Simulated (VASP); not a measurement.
# LiNbO3 (P-1) in VASP: notebook

Runs on LiNbO3. Level: LDA. Tasks: single point.

Program: VASP 6.6.1. These are calculated values, not measurements. Logs are shortened: lines on timing, memory, paths and dates and some standing lists are left out, and cuts for length are marked.

## Step 1: The cell of the first run

The typed cell holds 10 atoms: a = 5.449 Å, b = 5.536 Å, c = 5.493 Å, α = 55.62°, β = 56.10°, γ = 55.86°.

## Step 2: Single point, LDA (strain -0.0200 x Voigt [0, 0, 0, 0, 1, 0])

Contents of INCAR:

```
ALGO = Normal
EDIFF = 1E-6
ENCUT = 520
GGA = CA
ISIF = 2
ISMEAR = 0
LASPH = True
LCHARG = False
LREAL = False
LWAVE = False
NBANDS = 45
NELM = 100
PREC = Accurate
SIGMA = 0.05
```

Contents of KPOINTS:

```
k-points
0
Gamma
  6 6 6
```

Contents of POSCAR:

```
LiNbO3
1.0
    2.5266432249      1.4854305313      4.5940642385
   -2.6190390779      1.4854305313      4.6455210615
   -0.0461979265     -2.9708610626      4.6197926500
Li Nb O
2 2 6
Direct
    0.3567148649      0.3567148649      0.3567148649
    0.6432851351      0.6432851351      0.6432851351
    0.1441165908      0.1441165908      0.1441165908
    0.8558834092      0.8558834092      0.8558834092
    0.5602157378      0.9564037177      0.2200141155
    0.2200141155      0.5602157378      0.9564037177
    0.9564037177      0.2200141155      0.5602157378
    0.4397842622      0.0435962823      0.7799858845
    0.7799858845      0.4397842622      0.0435962823
    0.0435962823      0.7799858845      0.4397842622
```

Potentials or basis: VASP PAW LDA potentials, release 64 (Li_sv, Nb_sv, O).

Started as:

```
cat potpaw_LDA.64/Li_sv/POTCAR potpaw_LDA.64/Nb_sv/POTCAR potpaw_LDA.64/O/POTCAR > POTCAR
mpirun -np 1 vasp_std > vasp.out
```

OUTCAR:

```text
EDIFF = 1E-6
   ENCUT = 520
   GGA = CA
   ISIF = 2
   ISMEAR = 0
   LASPH = True
   LREAL = False
   NELM = 100
   PREC = Accurate

 ion  position               nearest neighbor table
   1  0.357  0.357  0.357-   8 2.09   9 2.09  10 2.11   6 2.18   7 2.18   5 2.21
   2  0.643  0.643  0.643-   5 2.09   6 2.09   7 2.11   9 2.18  10 2.18   8 2.21
   3  0.144  0.144  0.144-   9 1.86  10 1.88   8 1.89   5 2.08   7 2.11   6 2.11   4 3.03   4 3.04
                             4 3.05
   4  0.856  0.856  0.856-   6 1.86   7 1.88   5 1.89   8 2.08  10 2.11   9 2.11   3 3.03   3 3.04
                             3 3.05
   5  0.560  0.956  0.220-   4 1.89   3 2.08   2 2.09   1 2.21
   6  0.220  0.560  0.956-   4 1.86   2 2.09   3 2.11   1 2.18
   7  0.956  0.220  0.560-   4 1.88   3 2.11   2 2.11   1 2.18
   8  0.440  0.044  0.780-   3 1.89   4 2.08   1 2.09   2 2.21
   9  0.780  0.440  0.044-   3 1.86   1 2.09   4 2.11   2 2.18
  10  0.044  0.780  0.440-   3 1.88   4 2.11   1 2.11   2 2.18

  LATTYP: Found a triclinic cell.
 ALAT       =     5.1457466233
 B/A-ratio  =     1.0000000000
 C/A-ratio  =     1.0590086980
 COS(alpha) =     0.0084539196
 COS(beta)  =     0.4636739310
 COS(gamma) =     0.4999625009

  Lattice vectors:

 A1 = (   2.5728411514,   4.4562915939,  -0.0257284115)
 A2 = (  -2.5728411514,   4.4562915939,   0.0257284115)
 A3 = (   2.5266432249,   1.4854305313,   4.5940642385)

Analysis of symmetry for initial positions (statically):
=====================================================================
 Subroutine PRICEL returns:
 Original cell was already a primitive cell.

 Routine SETGRP: Setting up the symmetry group for a
 triclinic supercell.

 Subroutine GETGRP returns: Found  2 space group operations
 (whereof  2 operations were pure point group operations)
 out of a pool of  2 trial point group operations.

The static configuration has the point symmetry S_2 .

Analysis of symmetry for dynamics (positions and initial velocities):
=====================================================================
 Subroutine PRICEL returns:
 Original cell was already a primitive cell.

 Routine SETGRP: Setting up the symmetry group for a
 triclinic supercell.

 Subroutine GETGRP returns: Found  2 space group operations
 (whereof  2 operations were pure point group operations)
 out of a pool of  2 trial point group operations.

The dynamic configuration has the point symmetry S_2 .

 Subroutine INISYM returns: Found  2 space group operations
 (whereof  2 operations are pure point group operations),
 and found     1 'primitive' translations

----------------------------------------------------------------------------------------

                                     Primitive cell

  volume of cell :     105.9243

  direct lattice vectors                    reciprocal lattice vectors
     2.526643225  1.485430531  4.594064238     0.195078729  0.112200916  0.074104098
    -2.619039078  1.485430531  4.645521062    -0.193635518  0.112200916  0.070216955
    -0.046197927 -2.970861063  4.619792650     0.000721605 -0.224401833  0.072160527

  length of vectors
     5.449390432  5.535949375  5.492780155     0.236930735  0.234551019  0.235719844

  position of ions in fractional coordinates (direct lattice)
     0.356714865  0.356714865  0.356714865
     0.643285135  0.643285135  0.643285135
     0.144116591  0.144116591  0.144116591
     0.855883409  0.855883409  0.855883409
     0.560215738  0.956403718  0.220014115
     0.220014115  0.560215738  0.956403718
     0.956403718  0.220014115  0.560215738
     0.439784262  0.043596282  0.779985885
     0.779985885  0.439784262  0.043596282
     0.043596282  0.779985885  0.439784262

  ion indices of the primitive-cell ions
   primitive index   ion index
                 1           1
                 2           2
                 3           3
                 4           4
                 5           5
                 6           6
                 7           7
                 8           8
                 9           9
                10          10

----------------------------------------------------------------------------------------

 KPOINTS: k-points

Automatic generation of k-mesh.
 Grid dimensions read from file:
 generate k-points for:    6    6    6

 Generating k-lattice:

  Cartesian coordinates                     Fractional coordinates (reciprocal lattice)
     0.032513121  0.018700153  0.012350683     0.166666667  0.000000000 -0.000000000
    -0.032272586  0.018700153  0.011702826     0.000000000  0.166666667 -0.000000000
     0.000120268 -0.037400305  0.012026754     0.000000000 -0.000000000  0.166666667

  Length of vectors
     0.039488456  0.039091836  0.039286641

  Shift w.r.t. Gamma in fractional coordinates (k-lattice)
     0.000000000  0.000000000  0.000000000

 Subroutine IBZKPT returns following result:
 ===========================================

 Found    112 irreducible k-points:

 Following reciprocal coordinates:
            Coordinates               Weight
  0.000000  0.000000  0.000000      1.000000
  0.166667 -0.000000  0.000000      2.000000
  0.333333 -0.000000  0.000000      2.000000
  0.500000  0.000000  0.000000      1.000000
 -0.000000  0.166667  0.000000      2.000000
  0.166667  0.166667 -0.000000      2.000000
[... 16 lines left out ...]
  0.333333  0.000000  0.166667      2.000000
  0.500000  0.000000  0.166667      2.000000
 [... further k-points ...]
   k-points           NKPTS =    112   k-points in BZ     NKDIM =    112   number of bands    NBANDS=     45
   number of dos      NEDOS =    301   number of ions     NIONS =     10
   total plane-waves  NPLWV =  74088
   dimension x,y,z NGX =    42 NGY =   42 NGZ =   42
   dimension x,y,z NGXF=    84 NGYF=   84 NGZF=   84
   ions per type =               2   2   6
   NGX,Y,Z   is equivalent  to a cutoff of  12.81, 12.61, 12.71 a.u.
   NGXF,Y,Z  is equivalent  to a cutoff of  25.63, 25.23, 25.42 a.u.
 SYSTEM =  unknown system
   PREC   = accura    normal or accurate (medium, high low for compatibility)
   ISTART =      0    job   : 0-new  1-cont  2-samecut
   ICHARG =      2    charge: 1-file 2-atom 10-const
   ISPIN  =      1    spin polarized calculation?
   LNONCOLLINEAR =      F non collinear calculations
   LSORBIT =      F    spin-orbit coupling
   LASPH  =      T    aspherical Exc in radial PAW
   ENCUT  =  520.0 eV  38.22 Ry    6.18 a.u.  10.13 10.29 10.21*2*pi/ulx,y,z
   NELM   =    100;   NELMIN=  2; NELMDL= -5     # of ELM steps
   EDIFF  = 0.1E-05   stopping-criterion for ELM
   LREAL  =      F    real-space projection
   EDIFFG = 0.1E-04   stopping-criterion for IOM
   NSW    =      0    number of steps for IOM
   IBRION =     -1    ionic relax: 0-MD 1-quasi-New 2-CG
   NFREE  =      0    steps in history (QN), initial steepest desc. (CG)
   ISIF   =      2    stress and relaxation
   ISYM   =      2    0-nonsym 1-usesym 2-fastsym
   POTIM  = 0.5000    time-step for ionic-motion
   TEBEG  =    0.0;   TEEND  =   0.0 temperature during run
   PSTRESS=    0.0 pullay stress
   NELECT =      68.0000    total number of electrons
   NUPDOWN=      -1.0000    fix difference up-down
   EMIN   =  10.00;   EMAX   =-10.00  energy-range for DOS
   EFERMI =   0.00;   METHOD = LEGACY
   ISMEAR =     0;   SIGMA  =   0.05  broadening in eV -4-tet -1-fermi 0-gaus
   EFERMI_NEDOS =   21; number of points for ismear=-14 and -15
   IALGO  =     38    algorithm
   IMIX   =      4    mixing-type and parameters
     AMIX     =   0.40;   BMIX     =  1.00
     AMIX_MAG =   1.60;   BMIX_MAG =  1.00
  volume/ion in A,a.u.               =      10.59        71.48
  Fermi-wavevector in a.u.,A,eV,Ry     =   1.412253  2.668772 27.136267  1.994459
  Thomas-Fermi vector in A             =   2.534021
   LORBIT       =      0    0 simple, 1 ext, 2 COOP (PROOUT), +10 PAW based schemes
   GGA     = CA    functional components
   LHFCALC =     F    Hartree Fock is set to
   AEXX    =    0.0000 exact exchange contribution
   IVDW    =     0    specifies the selected vdW correction
   LEPSILON=     F    determine dielectric tensor
   LRPA    =     F    only Hartree local field effects (RPA)
 non-spin polarized calculation
 Gauss-broadening in eV      SIGMA  =   0.05
  energy-cutoff  :      520.00
  volume of cell :      105.92
 maximum number of plane-waves:      2888
 NGX is ok and might be reduce to    42
   NGX = 21   NGY = 21   NGZ = 21

 number of electron      67.9999996 magnetization

 Free energy of the ion-electron system (eV)
  ---------------------------------------------------
  ext. energy  EPLUGINS =         0.00000000
  ---------------------------------------------------
  free energy    TOTEN  =       -87.16477454 eV

  energy without entropy =      -87.16477454  energy(sigma->0) =      -87.16477454

 E-fermi :   3.5077     XC(G=0): -11.3025

 val. band max:        3.1791462846   @ k =   0.3333  -0.1667   0.3333
 cond. band min:       7.0571862861   @ k =  -0.1667  -0.1667   0.3333
 fundamental gap:      3.8780400015
 Fermi energy:         3.5076509717

 k-point     1 :       0.0000    0.0000    0.0000
  band No.  band energies     occupation
      1     -50.4355      2.00000
      2     -50.3323      2.00000
      3     -38.0065      2.00000
      4     -37.9921      2.00000
      5     -27.2053      2.00000
      6     -27.1636      2.00000
[... 37 lines left out ...]
     44      12.0020      0.00000
     45      12.2507      0.00000

 k-point     2 :       0.1667   -0.0000    0.0000
  band No.  band energies     occupation
      1     -50.4293      2.00000
      2     -50.3386      2.00000
      3     -38.0056      2.00000
      4     -37.9930      2.00000
      5     -27.1951      2.00000
      6     -27.1719      2.00000
[... 37 lines left out ...]
     44      12.0159      0.00000
     45      12.2640      0.00000

 k-point     3 :       0.3333   -0.0000    0.0000
  band No.  band energies     occupation
      1     -50.4133      2.00000
      2     -50.3548      2.00000
      3     -38.0034      2.00000
      4     -37.9952      2.00000
      5     -27.2123      2.00000
      6     -27.1398      2.00000
[... 37 lines left out ...]
     44      12.1695      0.00000
     45      12.5328      0.00000

 k-point     4 :       0.5000    0.0000    0.0000
  band No.  band energies     occupation
      1     -50.4000      2.00000
      2     -50.3682      2.00000
      3     -38.0016      2.00000
      4     -37.9970      2.00000
      5     -27.2243      2.00000
      6     -27.1121      2.00000
[... 901 lines left out ...]
     44      11.9882      0.00000
     45      12.2781      0.00000

 k-point    23 :       0.3333    0.0000    0.1667
  band No.  band energies     occupation
      1     -50.4183      2.00000
      2     -50.3498      2.00000
      3     -38.0041      2.00000
      4     -37.9945      2.00000
      5     -27.2109      2.00000
      6     -27.1419      2.00000
[... 37 lines left out ...]
     44      12.1275      0.00000
     45      12.5227      0.00000

 k-point    24 :       0.5000    0.0000    0.1667
  band No.  band energies     occupation
      1     -50.4005      2.00000
      2     -50.3677      2.00000
      3     -38.0017      2.00000
      4     -37.9969      2.00000
      5     -27.2386      2.00000
      6     -27.0820      2.00000
[... 37 lines left out ...]
     44      12.3250      0.00000
     45      13.2376      0.00000

 [... further k-points ...]
[... 5 lines left out ...]
  --------------------------------------------------------------------------------------
  -------------------------------------------------------------------------------------
  Total        0.9440164     -0.4465161      0.0854388      0.0590863     -0.0029317      1.4865705
  in kB       14.2788918     -6.7538599      1.2923198      0.8937209     -0.0443441     22.4853924
  external PRESSURE =       2.9391172 kB  Pullay stress =       0.0000000 kB

 VOLUME and BASIS-vectors are now :
 -----------------------------------------------------------------------------
  energy-cutoff  :      520.00
  volume of cell :      105.92
      direct lattice vectors                 reciprocal lattice vectors
     2.526643225  1.485430531  4.594064238     0.195078729  0.112200916  0.074104098
    -2.619039078  1.485430531  4.645521062    -0.193635518  0.112200916  0.070216955
    -0.046197927 -2.970861063  4.619792650     0.000721605 -0.224401833  0.072160527

 POSITION                                       TOTAL-FORCE (eV/Angst)
 -----------------------------------------------------------------------------------
     -0.04944      0.00000      4.94385        -0.025555     -0.004704     -0.002733
     -0.08916      0.00000      8.91553         0.025555      0.004704      0.002733
     -0.01997      0.00000      1.99737         0.253232     -0.153459      0.028011
     -0.11862      0.00000     11.86201        -0.253232      0.153459     -0.028011
     -1.09956      1.59920      8.03308         0.170133      0.053970      0.082025
     -0.95551     -1.68237      8.03164         0.360007     -0.038692      0.146717
      1.81438      0.08316      8.00394         0.098554     -0.050617     -0.121891
      0.96096     -1.59920      5.82630        -0.170133     -0.053970     -0.082025
      0.81692      1.68237      5.82774        -0.360007      0.038692     -0.146717
     -1.95298     -0.08316      5.85544        -0.098554      0.050617      0.121891
 -----------------------------------------------------------------------------------
    total drift:                               -0.000000     -0.000000      0.000000

  FREE ENERGIE OF THE ION-ELECTRON SYSTEM (eV)
  ---------------------------------------------------
  free  energy   TOTEN  =       -87.1647745369 eV

  energy  without entropy=      -87.1647745369  energy(sigma->0) =      -87.16477454
```

It took 12 min on 1 thread of Intel Xeon Platinum 8375C at 2.90GHz (Ice Lake), shared host; peak memory 0.5 GiB.

Results:

- Free energy: -87.1648 eV
- Largest force: 0.391 eV/Å
- Band gap on the k mesh: 3.88 eV (least direct gap 3.90 eV)

Forces in eV/Å, atoms in the order of the input:
```
Li  -0.026 -0.005 -0.003
Li   0.026  0.005  0.003
Nb   0.253 -0.153  0.028
Nb  -0.253  0.153 -0.028
O    0.170  0.054  0.082
O    0.360 -0.039  0.147
O    0.099 -0.051 -0.122
O   -0.170 -0.054 -0.082
O   -0.360  0.039 -0.147
O   -0.099  0.051  0.122
```

Caveat: the cell differs from its parent crystal (strain -0.0200 x Voigt [0, 0, 0, 0, 1, 0]); the cutoff is under 1.25 times the usual one of these potentials, so pressure, stress and relaxed cells hold a basis-set (Pulay) error. A k mesh can miss the band edges.

## Step 3: Single point, LDA (strain -0.0100 x Voigt [0, 0, 0, 0, 1, 0])

Contents of INCAR:

```
SYSTEM = LiNbO3
PREC = Accurate
ENCUT = 520
EDIFF = 1E-6
ISMEAR = 0
SIGMA = 0.05
LREAL = .False.
LASPH = .True.
NELM = 100
ALGO = Normal
ISIF = 2
LWAVE = .False.
LCHARG = .True.
GGA = CA
LELF = .True.
LVHAR = .True.
NBANDS = 45
```

Contents of KPOINTS:

```
Automatic mesh
0
Gamma
  6 6 6
  0 0 0
```

POSCAR: that of step 2 with these lines changed.

```diff
@@ -2,5 +2,5 @@
 1.0
-    2.5266432249      1.4854305313      4.5940642385
-   -2.6190390779      1.4854305313      4.6455210615
-   -0.0461979265     -2.9708610626      4.6197926500
+    2.5497421881      1.4854305313      4.6069284442
+   -2.5959401146      1.4854305313      4.6326568558
+   -0.0230989632     -2.9708610626      4.6197926500
 Li Nb O
```

Potentials or basis: VASP PAW LDA potentials, release 64 (Li_sv, Nb_sv, O).

Started as:

```
cat potpaw_LDA.64/Li_sv/POTCAR potpaw_LDA.64/Nb_sv/POTCAR potpaw_LDA.64/O/POTCAR > POTCAR
mpirun -np 1 vasp_std > vasp.out
```

Wall time 11 min (1 thread of Intel Xeon Platinum 8259CL at 2.50GHz (Skylake/Cascade Lake), shared host); peak memory 0.5 GiB.

Results (log left out):

```
Free energy            : -87.1759 eV
Largest force          : 0.216 eV/Å
Band gap on the k mesh : 3.91 eV (least direct gap 3.93 eV)
```

Forces in eV/Å, atoms in the order of the input:
```
Li  -0.013 -0.002 -0.003
Li   0.013  0.002  0.003
Nb   0.125 -0.075  0.032
Nb  -0.125  0.075 -0.032
O    0.077  0.008  0.054
O    0.197 -0.016  0.087
O    0.037 -0.010 -0.047
O   -0.077 -0.008 -0.054
O   -0.197  0.016 -0.087
O   -0.037  0.010  0.047
```

Levels at points of the mesh, in eV from the valence-band top:
```csv
k point,band 31,band 32,band 33,band 34,band 35,band 36,band 37,band 38
"(0.00, 0.00, 0.00)",-0.48,-0.35,-0.23,-0.23,4.38,4.75,4.85,4.88
"(0.50, 0.00, 0.00)",-0.39,-0.26,-0.20,-0.14,3.98,4.01,4.74,4.98
"(0.00, 0.50, 0.00)",-0.41,-0.27,-0.19,-0.14,3.98,4.02,4.77,4.95
"(0.50, 0.50, 0.00)",-0.41,-0.33,-0.25,-0.09,3.93,4.49,4.75,4.96
"(0.00, 0.00, 0.50)",-0.42,-0.28,-0.17,-0.14,3.93,4.07,4.77,4.97
"(0.50, 0.00, 0.50)",-0.43,-0.34,-0.23,-0.07,3.97,4.44,4.76,4.94
"(0.00, 0.50, 0.50)",-0.40,-0.34,-0.24,-0.09,3.97,4.46,4.74,4.93
"(0.50, 0.50, 0.50)",-0.38,-0.38,-0.36,-0.33,4.34,4.88,4.91,5.11
```

Caveat: the cell differs from its parent crystal (strain -0.0100 x Voigt [0, 0, 0, 0, 1, 0]); the cutoff is under 1.25 times the usual one of these potentials, so pressure, stress and relaxed cells hold a basis-set (Pulay) error. A k mesh can miss the band edges.
